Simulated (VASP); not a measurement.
A run of VASP 6.6.1:

The input INCAR:

```
  PREC = Accurate
  ENCUT = 520
  EDIFF = 1E-8
  ISMEAR = -1
  SIGMA = 0.15
  LREAL = F
  LASPH = T
  NELM = 60
  ALGO = Fast
  ISIF = 2
  LWAVE = F
  LCHARG = F
  NBANDS = 14
  IBRION = 8
  NSW = 1
```

File KPOINTS:

```
regular mesh
0
Gamma
  18 18 6
```

File POSCAR:

```
Al
1.0
    2.7200318425      0.0000000000      0.0000000000
   -1.3600159213      2.3556166747      0.0000000000
    0.0000000000      0.0000000000      8.9257406794
Al
4
Direct
    0.0000000000      0.0000000000      0.0000000000
    0.3333333333      0.6666666667      0.2500000000
    0.0000000000      0.0000000000      0.5000000000
    0.6666666667      0.3333333333      0.7500000000
```

Potentials or basis: VASP PAW LDA potentials, release 64 (Al).

Command:

```sh
$ cat potpaw_LDA.64/Al/POTCAR > POTCAR
$ mpirun -np 1 vasp_std > vasp.out
```

Hardware: 1 thread of Intel(R) Xeon(R) 6975P-C (Granite Rapids), on a shared host.

Question: How long does it take, and how much memory?

Answer: It took 8.1 min on 1 thread of Intel(R) Xeon(R) 6975P-C (Granite Rapids), with other jobs on the host, peak memory 0.92 GiB. Counts: scf iterations 54, k points 148.
